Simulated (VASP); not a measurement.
# NiH3 in VASP: a series of runs

The runs below take NiH3 through single point, relaxation of cell and atoms, with PBE.

All numbers are computed with VASP 6.6.1; they aren't measurements. Logs are shortened: lines on timing, memory, paths and dates and some standing lists are left out, and cuts for length are marked.

## Step 1: The cell of the first run

It takes space group Pm-3m (No. 221, cubic). The conventional cell has a = 3.112 Å, b = 3.112 Å, c = 3.112 Å, α = 90.00°, β = 90.00°, γ = 90.00°. Within 2.1 Å of Ni (site symmetry m-3m) lie 6 H at 1.56 Å. H (site symmetry 4/mmm) has 2 Ni at 1.56 Å within 2.1 Å.

The cell was generated, and may not be a known phase.

## Step 2: Single point, PBE, collinear spin, ferromagnetic start

Input file INCAR:

```
  PREC = Accurate
  ENCUT = 600
  EDIFF = 1E-6
  ISMEAR = 0
  SIGMA = 0.1
  LREAL = False
  LASPH = True
  NELM = 200
  ALGO = Normal
  ISIF = 2
  LWAVE = False
  LCHARG = False
  ISPIN = 2
  MAGMOM = 0.18 0 0 0
  LORBIT = 11
  LMAXMIX = 4
  GGA = PE
  NBANDS = 18
  GGA_COMPAT = False
```

Input file KPOINTS:

```
regular mesh
0
Gamma
  6 6 6
```

Input file POSCAR:

```
NiH3
1.0
    3.1124220238      0.0000000000      0.0000000000
    0.0000000000      3.1124220238      0.0000000000
    0.0000000000      0.0000000000      3.1124220238
Ni H
1 3
Direct
    0.0000000000      0.0000000000      0.0000000000
    0.0000000000      0.5000000000      0.0000000000
    0.0000000000      0.0000000000      0.5000000000
    0.5000000000      0.0000000000      0.0000000000
```

Potentials or basis: VASP PAW PBE potentials, release 64 (Ni, H).

On the command line:

```sh
$ cat potpaw_PBE.64/Ni/POTCAR potpaw_PBE.64/H/POTCAR > POTCAR
$ mpirun -np 1 vasp_std > vasp.out
```

OUTCAR:

```text
PREC = Accurate
   ENCUT = 600
   EDIFF = 1E-6
   ISMEAR = 0
   LREAL = False
   LASPH = True
   NELM = 200
   ISIF = 2
   ISPIN = 2
   LORBIT = 11
   GGA = PE

 ion  position               nearest neighbor table
   1  0.000  0.000  0.000-   2 1.56   3 1.56   4 1.56   3 1.56   2 1.56   4 1.56
   2  0.000  0.500  0.000-   1 1.56   1 1.56
   3  0.000  0.000  0.500-   1 1.56   1 1.56
   4  0.500  0.000  0.000-   1 1.56   1 1.56

  LATTYP: Found a simple cubic cell.
 ALAT       =     3.1124220238

  Lattice vectors:

 A1 = (   3.1124220238,   0.0000000000,   0.0000000000)
 A2 = (   0.0000000000,   3.1124220238,   0.0000000000)
 A3 = (   0.0000000000,   0.0000000000,   3.1124220238)

Analysis of symmetry for initial positions (statically):
=====================================================================
 Subroutine PRICEL returns:
 Original cell was already a primitive cell.

 Routine SETGRP: Setting up the symmetry group for a
 simple cubic supercell.

 Subroutine GETGRP returns: Found 48 space group operations
 (whereof 48 operations were pure point group operations)
 out of a pool of 48 trial point group operations.

The static configuration has the point symmetry O_h .

Analysis of symmetry for dynamics (positions and initial velocities):
=====================================================================
 Subroutine PRICEL returns:
 Original cell was already a primitive cell.

 Routine SETGRP: Setting up the symmetry group for a
 simple cubic supercell.

 Subroutine GETGRP returns: Found 48 space group operations
 (whereof 48 operations were pure point group operations)
 out of a pool of 48 trial point group operations.

The dynamic configuration has the point symmetry O_h .

Analysis of structural, dynamic, and magnetic symmetry:
=====================================================================
 Subroutine PRICEL returns:
 Original cell was already a primitive cell.

 Routine SETGRP: Setting up the symmetry group for a
 simple cubic supercell.

 Subroutine GETGRP returns: Found 48 space group operations
 (whereof 48 operations were pure point group operations)
 out of a pool of 48 trial point group operations.

The overall configuration has the point symmetry O_h .

 Subroutine INISYM returns: Found 48 space group operations
 (whereof 48 operations are pure point group operations),
 and found     1 'primitive' translations

----------------------------------------------------------------------------------------

                                     Primitive cell

  volume of cell :      30.1506

  direct lattice vectors                    reciprocal lattice vectors
     3.112422024  0.000000000  0.000000000     0.321293190  0.000000000  0.000000000
     0.000000000  3.112422024  0.000000000     0.000000000  0.321293190  0.000000000
     0.000000000  0.000000000  3.112422024     0.000000000  0.000000000  0.321293190

  length of vectors
     3.112422024  3.112422024  3.112422024     0.321293190  0.321293190  0.321293190

  position of ions in fractional coordinates (direct lattice)
     0.000000000  0.000000000  0.000000000
     0.000000000  0.500000000  0.000000000
     0.000000000  0.000000000  0.500000000
     0.500000000  0.000000000  0.000000000

  ion indices of the primitive-cell ions
   primitive index   ion index
                 1           1
                 2           2
                 3           3
                 4           4

----------------------------------------------------------------------------------------

 KPOINTS: regular mesh

Automatic generation of k-mesh.
 Grid dimensions read from file:
 generate k-points for:    6    6    6

 Generating k-lattice:

  Cartesian coordinates                     Fractional coordinates (reciprocal lattice)
     0.053548865  0.000000000  0.000000000     0.166666667  0.000000000  0.000000000
     0.000000000  0.053548865  0.000000000     0.000000000  0.166666667  0.000000000
     0.000000000  0.000000000  0.053548865     0.000000000  0.000000000  0.166666667

  Length of vectors
     0.053548865  0.053548865  0.053548865

  Shift w.r.t. Gamma in fractional coordinates (k-lattice)
     0.000000000  0.000000000  0.000000000

 Subroutine IBZKPT returns following result:
 ===========================================

 Found     20 irreducible k-points:

 Following reciprocal coordinates:
            Coordinates               Weight
  0.000000  0.000000  0.000000      1.000000
  0.166667  0.000000  0.000000      6.000000
  0.333333  0.000000  0.000000      6.000000
  0.500000  0.000000  0.000000      3.000000
  0.166667  0.166667  0.000000     12.000000
  0.333333  0.166667  0.000000     24.000000
[... 12 lines left out ...]
  0.500000  0.500000  0.333333      6.000000
  0.500000  0.500000  0.500000      1.000000
   k-points           NKPTS =     20   k-points in BZ     NKDIM =     20   number of bands    NBANDS=     18
   number of dos      NEDOS =    301   number of ions     NIONS =      4
   total plane-waves  NPLWV =  21952
   dimension x,y,z NGX =    28 NGY =   28 NGZ =   28
   dimension x,y,z NGXF=    56 NGYF=   56 NGZF=   56
   ions per type =               1   3
   NGX,Y,Z   is equivalent  to a cutoff of  14.96, 14.96, 14.96 a.u.
   NGXF,Y,Z  is equivalent  to a cutoff of  29.91, 29.91, 29.91 a.u.
 SYSTEM =  unknown system
   PREC   = accura    normal or accurate (medium, high low for compatibility)
   ISTART =      0    job   : 0-new  1-cont  2-samecut
   ICHARG =      2    charge: 1-file 2-atom 10-const
   ISPIN  =      2    spin polarized calculation?
   LNONCOLLINEAR =      F non collinear calculations
   LSORBIT =      F    spin-orbit coupling
   LASPH  =      T    aspherical Exc in radial PAW
   ENCUT  =  600.0 eV  44.10 Ry    6.64 a.u.   6.22  6.22  6.22*2*pi/ulx,y,z
   NELM   =    200;   NELMIN=  2; NELMDL= -5     # of ELM steps
   EDIFF  = 0.1E-05   stopping-criterion for ELM
   LREAL  =      F    real-space projection
   EDIFFG = 0.1E-04   stopping-criterion for IOM
   NSW    =      0    number of steps for IOM
   IBRION =     -1    ionic relax: 0-MD 1-quasi-New 2-CG
   NFREE  =      0    steps in history (QN), initial steepest desc. (CG)
   ISIF   =      2    stress and relaxation
   ISYM   =      2    0-nonsym 1-usesym 2-fastsym
   POTIM  = 0.5000    time-step for ionic-motion
   TEBEG  =    0.0;   TEEND  =   0.0 temperature during run
   PSTRESS=    0.0 pullay stress
   NELECT =      13.0000    total number of electrons
   NUPDOWN=      -1.0000    fix difference up-down
   EMIN   =  10.00;   EMAX   =-10.00  energy-range for DOS
   EFERMI =   0.00;   METHOD = LEGACY
   ISMEAR =     0;   SIGMA  =   0.10  broadening in eV -4-tet -1-fermi 0-gaus
   EFERMI_NEDOS =   21; number of points for ismear=-14 and -15
   IALGO  =     38    algorithm
   IMIX   =      4    mixing-type and parameters
     AMIX     =   0.40;   BMIX     =  1.00
     AMIX_MAG =   1.60;   BMIX_MAG =  1.00
  volume/ion in A,a.u.               =       7.54        50.87
  Fermi-wavevector in a.u.,A,eV,Ry     =   1.236775  2.337166 20.811650  1.529613
  Thomas-Fermi vector in A             =   2.371370
   LORBIT       =     11    0 simple, 1 ext, 2 COOP (PROOUT), +10 PAW based schemes
   GGA     = PE    functional components
   LHFCALC =     F    Hartree Fock is set to
   AEXX    =    0.0000 exact exchange contribution
   IVDW    =     0    specifies the selected vdW correction
   LEPSILON=     F    determine dielectric tensor
   LRPA    =     F    only Hartree local field effects (RPA)
 spin polarized calculation
 Gauss-broadening in eV      SIGMA  =   0.10
  energy-cutoff  :      600.00
  volume of cell :       30.15
 maximum number of plane-waves:      1024
 NGX is ok and might be reduce to    28

 number of electron      12.9999998 magnetization       0.0004052

 number of electron      12.9999998 magnetization      -0.0001914

 Free energy of the ion-electron system (eV)
  ---------------------------------------------------
  ext. energy  EPLUGINS =         0.00000000
  ---------------------------------------------------
  free energy    TOTEN  =       -14.62545527 eV

  energy without entropy =      -14.62034223  energy(sigma->0) =      -14.62289875

 E-fermi :   1.6999     XC(G=0):  -9.4650

 val. band max:        1.6668704251   @ k =   0.3333   0.3333   0.0000
 cond. band min:       1.7795172875   @ k =   0.5000   0.5000   0.1667
 fundamental gap:      0.1126468624
 Fermi energy:         1.6998528637

 spin component 1

 k-point     1 :       0.0000    0.0000    0.0000
  band No.  band energies     occupation
      1      -7.5124      1.00000
      2      -3.6188      1.00000
      3      -3.6188      1.00000
      4       0.0755      1.00000
      5       0.0755      1.00000
      6       0.0755      1.00000
[... 10 lines left out ...]
     17      24.7277      0.00000
     18      27.4771      0.00000
[... 381 lines left out ...]
      1      -0.7517      1.00000
      2      -0.7517      1.00000
      3      -0.7517      1.00000
      4      -0.5883      1.00000
      5      -0.5883      1.00000
      6      -0.5883      1.00000
[... 10 lines left out ...]
     17      35.4358      0.00000
     18      35.4358      0.00000
 Fermi energy:         1.6998528637

 spin component 2

 k-point     1 :       0.0000    0.0000    0.0000
  band No.  band energies     occupation
      1      -7.5124      1.00000
      2      -3.6189      1.00000
      3      -3.6189      1.00000
      4       0.0755      1.00000
      5       0.0755      1.00000
      6       0.0755      1.00000
[... 10 lines left out ...]
     17      24.7277      0.00000
     18      27.4770      0.00000
[... 382 lines left out ...]
      2      -0.7517      1.00000
      3      -0.7517      1.00000
      4      -0.5883      1.00000
      5      -0.5883      1.00000
      6      -0.5883      1.00000
[... 10 lines left out ...]
     17      35.4358      0.00000
     18      35.4358      0.00000

------------------------ aborting loop because EDIFF is reached ----------------------------------------

  FORCE on cell =-STRESS in cart. coord.  units (eV):
  Direction    XX          YY          ZZ          XY          YZ          ZX
  --------------------------------------------------------------------------------------
  -------------------------------------------------------------------------------------
  Total        0.1330135      0.1330135      0.1330135      0.0000000      0.0000000      0.0000000
  in kB        7.0682335      7.0682335      7.0682335      0.0000000      0.0000000      0.0000000
  external PRESSURE =       7.0682335 kB  Pullay stress =       0.0000000 kB

 VOLUME and BASIS-vectors are now :
 -----------------------------------------------------------------------------
  energy-cutoff  :      600.00
  volume of cell :       30.15
      direct lattice vectors                 reciprocal lattice vectors
     3.112422024  0.000000000  0.000000000     0.321293190  0.000000000  0.000000000
     0.000000000  3.112422024  0.000000000     0.000000000  0.321293190  0.000000000
     0.000000000  0.000000000  3.112422024     0.000000000  0.000000000  0.321293190

 POSITION                                       TOTAL-FORCE (eV/Angst)
 -----------------------------------------------------------------------------------
      0.00000      0.00000      0.00000         0.000000      0.000000      0.000000
      0.00000      1.55621      0.00000         0.000000      0.000000      0.000000
      0.00000      0.00000      1.55621         0.000000      0.000000      0.000000
      1.55621      0.00000      0.00000         0.000000      0.000000      0.000000
 -----------------------------------------------------------------------------------
    total drift:                               -0.000000     -0.000000     -0.000000

  FREE ENERGIE OF THE ION-ELECTRON SYSTEM (eV)
  ---------------------------------------------------
  free  energy   TOTEN  =       -14.6254552661 eV

  energy  without entropy=      -14.6203422331  energy(sigma->0) =      -14.62289875

 total charge

# of ion       s       p       d       tot
------------------------------------------
    1        0.526   0.614   8.399   9.539
    2        0.552   0.019   0.000   0.571
    3        0.552   0.019   0.000   0.571
    4        0.552   0.019   0.000   0.571
--------------------------------------------------
tot          2.182   0.672   8.399  11.253

 magnetization (x)

# of ion       s       p       d       tot
------------------------------------------
    1       -0.000  -0.000  -0.000  -0.000
    2        0.000  -0.000   0.000   0.000
    3        0.000  -0.000   0.000   0.000
    4        0.000  -0.000   0.000   0.000
--------------------------------------------------
tot          0.000  -0.000  -0.000  -0.000
```

Run time: 45 s. Hardware: 1 thread of Intel Xeon 8259CL, shared host; peak memory 0.18 GiB.

Results:

* Free energy: -14.6255 eV
* Pressure: 0.7 GPa
* Net moment: 0.00 μB per cell
* Valence electrons inside the program's atomic spheres: Ni 9.54; H 0.57

Levels at points of the mesh, in eV from the Fermi level:
Spin up:
| k point | band 5 | band 6 | band 7 | band 8 | band 9 | band 10 |
| --- | --- | --- | --- | --- | --- | --- |
| (0.00, 0.00, 0.00) | -1.62 | -1.62 | 6.23 | 6.23 | 9.00 | 9.00 |
| (0.50, 0.00, 0.00) | -1.93 | -1.60 | -1.30 | 6.71 | 9.90 | 11.66 |
| (0.50, 0.50, 0.00) | -1.88 | -1.88 | -1.87 | 0.22 | 6.70 | 13.55 |
| (0.50, 0.50, 0.50) | -2.29 | -2.29 | -1.85 | -1.85 | 5.47 | 9.19 |
Spin down:
```tsv
k point	band 3	band 4	band 5	band 6	band 7	band 8	band 9	band 10	band 11	band 12
(0.00, 0.00, 0.00)	-5.32	-1.62	-1.62	-1.62	6.23	6.23	9.00	9.00	9.00	12.42
(0.50, 0.00, 0.00)	-4.40	-1.93	-1.93	-1.60	-1.30	6.71	9.90	11.66	11.66	14.97
(0.50, 0.50, 0.00)	-3.24	-2.63	-1.88	-1.88	-1.87	0.22	6.70	13.55	13.55	14.71
(0.50, 0.50, 0.50)	-2.45	-2.29	-2.29	-2.29	-1.85	-1.85	5.47	9.19	9.19	9.19
```

## Step 3: Single point, PBE, collinear spin, ferromagnetic start

Input file INCAR:

```
SYSTEM = NiH3
  PREC = Accurate
  ENCUT = 600
  EDIFF = 1E-6
  ISMEAR = 0
  SIGMA = 0.15
  LREAL = .FALSE.
  LASPH = .TRUE.
  NELM = 200
  ALGO = Normal
  ISIF = 2
  LWAVE = .FALSE.
  LCHARG = .TRUE.
  ISPIN = 2
  MAGMOM = 2 2 0 0 0 0 0 0
  LORBIT = 11
  LMAXMIX = 4
  GGA = PE
  LELF = .TRUE.
  LVHAR = .TRUE.
  NBANDS = 27
  GGA_COMPAT = .FALSE.
```

Input file KPOINTS:

```
Automatic mesh
0
G
  3 3 3
  0 0 0
```

Input file POSCAR:

```
NiH3
1.0
    4.4546573182      0.0000000000      0.0000000000
    0.0000000000      4.4546573182      0.0000000000
    0.0000000000      0.0000000000      3.0990915292
Ni H
2 6
Direct
    0.5000000000      0.0000000000      0.9997177083
    0.0000000000      0.5000000000      0.0002822917
    0.5000000000      0.0000000000      0.4995711310
    0.0000000000      0.5000000000      0.5004288690
    0.2500000000      0.2500000000      0.0000000000
    0.2500000000      0.7500000000      0.0000000000
    0.7500000000      0.7500000000      0.0000000000
    0.7500000000      0.2500000000      0.0000000000
```

Potentials or basis: VASP PAW PBE potentials, release 64 (Ni, H).

On the command line:

```sh
$ cat potpaw_PBE.64/Ni/POTCAR potpaw_PBE.64/H/POTCAR > POTCAR
$ mpirun -np 1 vasp_std > vasp.out
```

Wall time 56 s (1 thread of Intel Xeon 8259CL, shared host); peak memory 0.2 GiB.

The run converged. Its results:

| Property | Result |
| --- | --- |
| Free energy | -28.7878 eV |
| Pressure | -0.1 GPa |
| Largest force | 0.004 eV/Å |
| Band gap on the k mesh | zero (filled and empty bands overlap) |
| Net moment | 0.00 μB per cell |
| Valence electrons inside the program's atomic spheres | Ni 9.50; H 0.57, 0.56 (each value once) |

Forces on the atoms (eV/Å):
```
Ni   0.000  0.000 -0.001
Ni   0.000  0.000  0.001
H    0.000  0.000  0.004
H    0.000  0.000 -0.004
H    0.000  0.000  0.000
H    0.000  0.000  0.000
H    0.000  0.000  0.000
H    0.000  0.000  0.000
```

Stress tensor (GPa, compression positive):
```
-0.26  0.00  0.00
 0.00 -0.26  0.00
 0.00  0.00  0.23
```

Levels at points of the mesh, in eV from the Fermi level:
Spin up:
```
           k point  band 9  band 10  band 11  band 12  band 13  band 14  band 15  band 16  band 17  band 18
(0.00, 0.00, 0.00)   -1.92    -1.82    -1.69    -1.69    -1.59     0.07     5.99     6.11     6.62     8.73
```
Spin down:
| k point | band 10 | band 11 | band 12 | band 13 | band 14 | band 15 | band 16 | band 17 |
| --- | --- | --- | --- | --- | --- | --- | --- | --- |
| (0.00, 0.00, 0.00) | -1.82 | -1.69 | -1.69 | -1.59 | 0.07 | 5.99 | 6.11 | 6.62 |

Caveat: the k points lie up to 0.68 Å⁻¹ apart, too coarse for converged energies and pressures of a metal; the moments typed at the start vanished in this run.

## Step 4: Relaxation of cell and atoms, PBE, collinear spin, ferromagnetic start

This run uses another cell than the first one, of 7.35 Å³/atom.

Input file INCAR:

```
SYSTEM = NiH3
ALGO = Normal ; EDIFF = 1E-7
EDIFFG = -0.08 ; ENCUT = 600
GGA = PE ; GGA_COMPAT = .FALSE.
IBRION = 2 ; ISIF = 3
ISMEAR = 0 ; ISPIN = 2
LASPH = .TRUE. ; LCHARG = .FALSE.
LMAXMIX = 4 ; LORBIT = 11
LREAL = .FALSE. ; LWAVE = .FALSE.
MAGMOM = 2 0 0 0 ; NELM = 200
NELMIN = 4 ; NSW = 36
PREC = Accurate ; SIGMA = 0.15
```

Input file KPOINTS:

```
k-points
0
G
  5 5 5
  0 0 0
```

Input file POSCAR:

```
NiH3
1.0
    3.0859155700      0.0000000000      0.0000000000
    0.0000000000      3.0859155700      0.0000000000
    0.0000000000      0.0000000000      3.0859155700
Ni H
1 3
Direct
    0.0000000000      0.0000000000      0.0000000000
    0.0000000000      0.5000000000      0.5000000000
    0.5000000000      0.5000000000      0.0000000000
    0.5000000000      0.0000000000      0.5000000000
```

On the command line:

```sh
$ cat potpaw_PBE.64/Ni/POTCAR potpaw_PBE.64/H/POTCAR > POTCAR
$ mpirun -np 1 vasp_std > vasp.out
```

Run time: 2.3 min. Hardware: 1 thread of Intel Xeon 8259CL, shared host; peak memory 0.18 GiB.

The run converged. Its results:

* Free energy: -14.2266 eV
* Relaxed volume: 4.76 Å³/atom
* Relaxed cell: a = 2.670 Å, b = 2.670 Å, c = 2.670 Å, α = 90.00°, β = 90.00°, γ = 90.00°
* Space group after relaxing (to 0.1 Å): Pm-3m (No. 221)
* Energy gained by relaxing: 367.4 meV/atom
* Ionic steps: 5
* Pressure after relaxing: -0.2 GPa
* Net moment: 0.40 μB per cell
* Site moments: Ni +0.35; H +0.01 μB
* Valence electrons inside the program's atomic spheres: Ni 9.43; H 0.48

Step by step:
```csv
step,energy change (eV),largest force (eV/Å),pressure (GPa),volume (Å³)
1,0.0000,0.0000,-31.29,29.39
2,-1.0332,0.0000,-24.78,23.70
3,-1.4446,0.0000,-7.97,19.98
4,-1.4670,0.0000,2.97,18.71
5,-1.4698,0.0000,-0.18,19.03
```

Final structure:
```cif
data_structure
_symmetry_space_group_name_H-M 'P 1'
_symmetry_Int_Tables_number 1
_cell_length_a 2.6699
_cell_length_b 2.6699
_cell_length_c 2.6699
_cell_angle_alpha 90.000
_cell_angle_beta 90.000
_cell_angle_gamma 90.000
_cell_volume 19.03
loop_
_atom_site_label
_atom_site_type_symbol
_atom_site_fract_x
_atom_site_fract_y
_atom_site_fract_z
_atom_site_occupancy
Ni1 Ni 0.00000 0.00000 0.00000 1
H1 H 0.00000 0.50000 0.50000 1
H2 H 0.50000 0.50000 0.00000 1
H3 H 0.50000 0.00000 0.50000 1
```

Levels at points of the mesh, in eV from the Fermi level:
Spin up:
```csv
k point,band 3,band 4,band 5,band 6,band 7,band 8,band 9,band 10
"(0.00, 0.00, 0.00)",-4.63,-1.67,-1.67,-1.67,5.06,5.06,9.85,9.85
```
Spin down:
```csv
k point,band 4,band 5,band 6,band 7,band 8,band 9
"(0.00, 0.00, 0.00)",-1.38,-1.38,-1.38,5.27,5.27,9.92
```

Caveat: the k points lie up to 0.47 Å⁻¹ apart in the final cell; the volume moved by over 15 % at a fixed basis, so the end points are rough.

The gap in the log of VASP goes by the Fermi energy; the results here count the filled bands.